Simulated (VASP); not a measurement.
# Sn2H3Br (P4mm) in VASP: relaxation of cell and atoms with PBE

Aim: the relaxation of cell and atoms of Sn2H3Br with PBE.

Program: VASP 6.6.1. These are calculated values, not measurements. Logs are shortened: lines on timing, memory, paths and dates and some standing lists are left out, and cuts for length are marked.

## Step 1: The cell of the first run

The structure is tetragonal, space group P4mm (No. 99). Conventional cell: a = 4.000 Å, b = 4.000 Å, c = 6.800 Å, α = 90.00°, β = 90.00°, γ = 90.00°. Sn (site symmetry 4mm) has 5 H at 2.42 to 2.86 Å and 4 Br at 3.01 Å within 3.2 Å. Within 3.2 Å of Sn (site symmetry 4mm) lie 8 H at 2.42 to 3.08 Å and 1 Br at 3.06 Å. H (site symmetry 2mm) has 4 Sn at 2.42 Å and 6 H at 2.83 to 3.27 Å and 2 Br at 3.11 Å within 3.3 Å. Within 4.0 Å of H (site symmetry 4mm) lie 6 Sn at 2.86 to 3.94 Å and 8 H at 3.27 to 4.00 Å and 4 Br at 3.37 Å. Within 4.0 Å of Br (site symmetry 4mm) lie 6 Sn at 3.01 to 3.74 Å and 8 H at 3.11 to 3.37 Å and 4 Br at 4.00 Å.

## Step 2: Relaxation of cell and atoms, PBE

INCAR reads:

```
  PREC = Accurate
  ENCUT = 500
  EDIFF = 1E-7
  ISMEAR = 0
  SIGMA = 0.15
  LREAL = False
  LASPH = True
  NELM = 120
  ALGO = Normal
  ISIF = 3
  LWAVE = False
  LCHARG = False
  GGA = PE
  IBRION = 2
  NSW = 36
  EDIFFG = -0.08
  GGA_COMPAT = False
  NELMIN = 4
```

KPOINTS reads:

```
regular mesh
0
Gamma
  3 3 2
```

POSCAR reads:

```
Sn2H3Br
1.0
    4.0000000000      0.0000000000      0.0000000000
    0.0000000000      4.0000000000      0.0000000000
    0.0000000000      0.0000000000      6.8000000000
Sn H Br
2 3 1
Direct
    0.5000000000      0.5000000000      0.8000000000
    0.0000000000      0.0000000000      0.2000000000
    0.5000000000      0.0000000000      0.0000000000
    0.0000000000      0.5000000000      0.0000000000
    0.5000000000      0.5000000000      0.3800000000
    0.0000000000      0.0000000000      0.6500000000
```

Potentials or basis: VASP PAW PBE potentials, release 64 (Sn_d, H, Br).

The run is started by

```bash
$ cat potpaw_PBE.64/Sn_d/POTCAR potpaw_PBE.64/H/POTCAR potpaw_PBE.64/Br/POTCAR > POTCAR
$ mpirun -np 1 vasp_std > vasp.out
```

OUTCAR:

```text
PREC = Accurate
   ENCUT = 500
   EDIFF = 1E-7
   ISMEAR = 0
   LREAL = False
   LASPH = True
   NELM = 120
   ISIF = 3
   GGA = PE
   IBRION = 2
   NSW = 36
   EDIFFG = -0.08
   NELMIN = 4

 ion  position               nearest neighbor table
   1  0.500  0.500  0.800-   6 3.01   6 3.01   6 3.01   6 3.01
   2  0.000  0.000  0.200-   6 3.06
   3  0.500  0.000  0.000-
   4  0.000  0.500  0.000-
   5  0.500  0.500  0.380-
   6  0.000  0.000  0.650-   1 3.01   1 3.01   1 3.01   1 3.01   2 3.06

  LATTYP: Found a simple tetragonal cell.
 ALAT       =     4.0000000000
 C/A-ratio  =     1.7000000000

  Lattice vectors:

 A1 = (   4.0000000000,   0.0000000000,   0.0000000000)
 A2 = (   0.0000000000,   4.0000000000,   0.0000000000)
 A3 = (   0.0000000000,   0.0000000000,   6.8000000000)

Analysis of symmetry for initial positions (statically):
=====================================================================
 Subroutine PRICEL returns:
 Original cell was already a primitive cell.

 Routine SETGRP: Setting up the symmetry group for a
 simple tetragonal supercell.

 Subroutine GETGRP returns: Found  8 space group operations
 (whereof  8 operations were pure point group operations)
 out of a pool of 16 trial point group operations.

The static configuration has the point symmetry C_4v.

Analysis of symmetry for dynamics (positions and initial velocities):
=====================================================================
 Subroutine PRICEL returns:
 Original cell was already a primitive cell.

 Routine SETGRP: Setting up the symmetry group for a
 simple tetragonal supercell.

 Subroutine GETGRP returns: Found  8 space group operations
 (whereof  8 operations were pure point group operations)
 out of a pool of 16 trial point group operations.

The dynamic configuration has the point symmetry C_4v.

 Subroutine INISYM returns: Found  8 space group operations
 (whereof  8 operations are pure point group operations),
 and found     1 'primitive' translations

----------------------------------------------------------------------------------------

                                     Primitive cell

  volume of cell :     108.8000

  direct lattice vectors                    reciprocal lattice vectors
     4.000000000  0.000000000  0.000000000     0.250000000  0.000000000  0.000000000
     0.000000000  4.000000000  0.000000000     0.000000000  0.250000000  0.000000000
     0.000000000  0.000000000  6.800000000     0.000000000  0.000000000  0.147058824

  length of vectors
     4.000000000  4.000000000  6.800000000     0.250000000  0.250000000  0.147058824

  position of ions in fractional coordinates (direct lattice)
     0.500000000  0.500000000  0.800000000
     0.000000000  0.000000000  0.200000000
     0.500000000  0.000000000  0.000000000
     0.000000000  0.500000000  0.000000000
     0.500000000  0.500000000  0.380000000
     0.000000000  0.000000000  0.650000000

  ion indices of the primitive-cell ions
   primitive index   ion index
                 1           1
                 2           2
                 3           3
                 4           4
                 5           5
                 6           6

----------------------------------------------------------------------------------------

 KPOINTS: regular mesh

Automatic generation of k-mesh.
 Grid dimensions read from file:
 generate k-points for:    3    3    2

 Generating k-lattice:

  Cartesian coordinates                     Fractional coordinates (reciprocal lattice)
     0.083333333  0.000000000  0.000000000     0.333333333  0.000000000  0.000000000
     0.000000000  0.083333333  0.000000000     0.000000000  0.333333333  0.000000000
     0.000000000  0.000000000  0.073529412     0.000000000  0.000000000  0.500000000

  Length of vectors
     0.083333333  0.083333333  0.073529412

  Shift w.r.t. Gamma in fractional coordinates (k-lattice)
     0.000000000  0.000000000  0.000000000

 Subroutine IBZKPT returns following result:
 ===========================================

 Found      6 irreducible k-points:

 Following reciprocal coordinates:
            Coordinates               Weight
  0.000000  0.000000  0.000000      1.000000
  0.333333  0.000000  0.000000      4.000000
  0.333333  0.333333  0.000000      4.000000
  0.000000  0.000000  0.500000      1.000000
  0.333333  0.000000  0.500000      4.000000
  0.333333  0.333333  0.500000      4.000000
   k-points           NKPTS =      6   k-points in BZ     NKDIM =      6   number of bands    NBANDS=     23
   number of dos      NEDOS =    301   number of ions     NIONS =      6
   total plane-waves  NPLWV =  45000
   dimension x,y,z NGX =    30 NGY =   30 NGZ =   50
   dimension x,y,z NGXF=    60 NGYF=   60 NGZF=  100
   ions per type =               2   3   1
   NGX,Y,Z   is equivalent  to a cutoff of  12.47, 12.47, 12.22 a.u.
   NGXF,Y,Z  is equivalent  to a cutoff of  24.94, 24.94, 24.45 a.u.
 SYSTEM =  unknown system
   PREC   = accura    normal or accurate (medium, high low for compatibility)
   ISTART =      0    job   : 0-new  1-cont  2-samecut
   ICHARG =      2    charge: 1-file 2-atom 10-const
   ISPIN  =      1    spin polarized calculation?
   LNONCOLLINEAR =      F non collinear calculations
   LSORBIT =      F    spin-orbit coupling
   LASPH  =      T    aspherical Exc in radial PAW
   ENCUT  =  500.0 eV  36.75 Ry    6.06 a.u.   7.29  7.29 12.40*2*pi/ulx,y,z
   NELM   =    120;   NELMIN=  4; NELMDL= -5     # of ELM steps
   EDIFF  = 0.1E-06   stopping-criterion for ELM
   LREAL  =      F    real-space projection
   EDIFFG = -.8E-01   stopping-criterion for IOM
   NSW    =     36    number of steps for IOM
   IBRION =      2    ionic relax: 0-MD 1-quasi-New 2-CG
   NFREE  =      1    steps in history (QN), initial steepest desc. (CG)
   ISIF   =      3    stress and relaxation
   ISYM   =      2    0-nonsym 1-usesym 2-fastsym
   POTIM  = 0.5000    time-step for ionic-motion
   TEBEG  =    0.0;   TEEND  =   0.0 temperature during run
   PSTRESS=    0.0 pullay stress
   NELECT =      38.0000    total number of electrons
   NUPDOWN=      -1.0000    fix difference up-down
   EMIN   =  10.00;   EMAX   =-10.00  energy-range for DOS
   EFERMI =   0.00;   METHOD = LEGACY
   ISMEAR =     0;   SIGMA  =   0.15  broadening in eV -4-tet -1-fermi 0-gaus
   EFERMI_NEDOS =   21; number of points for ismear=-14 and -15
   IALGO  =     38    algorithm
   IMIX   =      4    mixing-type and parameters
     AMIX     =   0.40;   BMIX     =  1.00
     AMIX_MAG =   1.60;   BMIX_MAG =  1.00
  volume/ion in A,a.u.               =      18.13       122.37
  Fermi-wavevector in a.u.,A,eV,Ry     =   1.152904  2.178672 18.084689  1.329187
  Thomas-Fermi vector in A             =   2.289552
   LORBIT       =      0    0 simple, 1 ext, 2 COOP (PROOUT), +10 PAW based schemes
   GGA     = PE    functional components
   LHFCALC =     F    Hartree Fock is set to
   AEXX    =    0.0000 exact exchange contribution
   IVDW    =     0    specifies the selected vdW correction
   LEPSILON=     F    determine dielectric tensor
   LRPA    =     F    only Hartree local field effects (RPA)
 conjugate gradient relaxation of ions
 non-spin polarized calculation
 Gauss-broadening in eV      SIGMA  =   0.15
  energy-cutoff  :      500.00
  volume of cell :      108.80
 maximum number of plane-waves:      2777
 NGX is ok and might be reduce to    30

--------------------------------------- Ionic step        1  -------------------------------------------

 number of electron      38.0000010 magnetization

 Free energy of the ion-electron system (eV)
  ---------------------------------------------------
  ext. energy  EPLUGINS =         0.00000000
  ---------------------------------------------------
  free energy    TOTEN  =       -17.44070180 eV

  energy without entropy =      -17.42433057  energy(sigma->0) =      -17.43251619

------------------------ aborting loop because EDIFF is reached ----------------------------------------

  FORCE on cell =-STRESS in cart. coord.  units (eV):
  Direction    XX          YY          ZZ          XY          YZ          ZX
  --------------------------------------------------------------------------------------
  -------------------------------------------------------------------------------------
  Total       -0.9579493     -0.9579493     -0.7449248      0.0000000     -0.0000000     -0.0000000
  in kB      -14.1066606    -14.1066606    -10.9696837      0.0000000     -0.0000000     -0.0000000
  external PRESSURE =     -13.0610016 kB  Pullay stress =       0.0000000 kB
[... 101 lines left out ...]
  FREE ENERGIE OF THE ION-ELECTRON SYSTEM (eV)
  ---------------------------------------------------
  free  energy   TOTEN  =       -17.4789962338 eV

  energy  without entropy=      -17.4639477220  energy(sigma->0) =      -17.47147198

[... ionic steps 4 to 25 ...]

--------------------------------------- Ionic step       26  -------------------------------------------

 number of electron      38.0000008 magnetization

------------------------ aborting loop because EDIFF is reached ----------------------------------------

  FORCE on cell =-STRESS in cart. coord.  units (eV):
  Direction    XX          YY          ZZ          XY          YZ          ZX
  --------------------------------------------------------------------------------------
  -------------------------------------------------------------------------------------
  Total        0.0062685      0.0062685      0.0273441      0.0000000      0.0000000      0.0000000
  in kB        0.0973903      0.0973903      0.4248324      0.0000000      0.0000000      0.0000000
  external PRESSURE =       0.2065377 kB  Pullay stress =       0.0000000 kB
[... 65 lines left out ...]
  energy  without entropy=      -18.0680695593  energy(sigma->0) =      -18.07777243

--------------------------------------- Ionic step       28  -------------------------------------------

 number of electron      38.0000021 magnetization

 Free energy of the ion-electron system (eV)
  ---------------------------------------------------
  ext. energy  EPLUGINS =         0.00000000
  ---------------------------------------------------
  free energy    TOTEN  =       -18.08895255 eV

  energy without entropy =      -18.06907920  energy(sigma->0) =      -18.07901587

 E-fermi :   4.4458     XC(G=0):  -9.3155

 val. band max:        4.4435791055   @ k =   0.3333   0.3333   0.0000
 cond. band min:       5.0089071192   @ k =   0.3333   0.3333   0.5000
 fundamental gap:      0.5653280137
 Fermi energy:         4.4457950197

 k-point     1 :       0.0000    0.0000    0.0000
  band No.  band energies     occupation
      1     -17.3627      2.00000
      2     -17.3407      2.00000
      3     -17.2986      2.00000
      4     -17.2986      2.00000
      5     -17.2715      2.00000
      6     -16.9124      2.00000
[... 178 lines left out ...]
  FREE ENERGIE OF THE ION-ELECTRON SYSTEM (eV)
  ---------------------------------------------------
  free  energy   TOTEN  =       -18.0889525463 eV

  energy  without entropy=      -18.0690791980  energy(sigma->0) =      -18.07901587

 reached required accuracy - stopping structural energy minimisation
```

Wall time 6 min (1 thread of Intel Xeon (Emerald Rapids), shared host); peak memory 0.21 GiB.

Results:

* Free energy: -18.0890 eV
* Relaxed volume: 17.20 Å³/atom
* Relaxed cell: a = 3.610 Å, b = 3.610 Å, c = 7.919 Å, α = 90.00°, β = 90.00°, γ = 90.00°
* Space group after relaxing (to 0.1 Å): P4mm (No. 99)
* Energy gained by relaxing: 108.0 meV/atom
* Ionic steps: 28
* Pressure after relaxing: 0.0 GPa
* Largest force after relaxing: 0.045 eV/Å
* Band gap on the k mesh: zero (bands 19 and 20 overlap by 0.78 eV)

Forces in eV/Å, atoms in the order of the input:
```
Sn   0.000  0.000  0.025
Sn   0.000  0.000  0.043
H    0.000  0.000 -0.045
H    0.000  0.000 -0.045
H    0.000  0.000  0.010
Br   0.000  0.000  0.012
```

The path:
```csv
step,energy change (eV),largest force (eV/Å),pressure (GPa),volume (Å³)
1,0.0000,0.4023,-1.31,108.80
2,-0.0273,0.2899,-0.46,106.49
3,-0.0383,0.2311,0.61,104.02
4,-0.0499,0.2450,0.46,104.47
5,-0.0691,0.2858,0.04,105.82
6,-0.0702,0.3586,-0.08,106.25
7,-0.0823,0.3931,-0.15,106.53
8,-0.1248,0.4891,-0.35,107.36
9,-0.2240,0.6372,-0.57,108.95
10,-0.3515,0.7103,-0.90,111.82
11,-0.3707,0.6773,-0.83,111.76
12,-0.4108,0.5954,-0.66,111.54
13,-0.4072,0.5228,-0.56,110.88
14,-0.4227,0.5245,-0.56,111.27
15,-0.4467,0.4853,-0.46,110.76
16,-0.5058,0.3696,-0.14,109.26
17,-0.5666,0.2570,0.60,106.29
18,-0.5699,0.3642,0.87,105.42
19,-0.5946,0.2581,-0.10,107.08
20,-0.5999,0.1920,-0.71,108.26
21,-0.6128,0.1831,-0.35,106.80
22,-0.6168,0.1662,0.01,105.71
23,-0.6252,0.1564,0.01,105.14
24,-0.6373,0.1350,0.12,103.46
25,-0.6442,0.1093,0.04,103.30
26,-0.6468,0.0997,0.02,103.12
27,-0.6468,0.0999,0.02,103.14
28,-0.6483,0.0453,0.04,103.19
```

Final structure:
```
Sn H Br
1.0
     3.60973    0.00000    0.00000
     0.00000    3.60973    0.00000
     0.00000    0.00000    7.91915
Sn H Br
2 3 1
Cartesian
  1.8049 1.8049 6.8273
  0.0000 3.6097 1.8647
  1.8049 0.0000 0.1271
  0.0000 1.8049 0.1271
  1.8049 1.8049 2.2354
  0.0000 0.0000 4.8943
```

Caveat: the k points lie up to 0.58 Å⁻¹ apart in the final cell, too coarse for converged energies and pressures of a metal; a cell axis changed by over 15 % at a fixed basis, so the end point is rough; spin-orbit coupling is left out, which moves the levels of the heavy elements; the relaxation stopped at a loose force limit of 0.08 eV/Å, so its end isn't a converged minimum.

The gap in the log of VASP goes by the Fermi energy; the results here count the filled bands.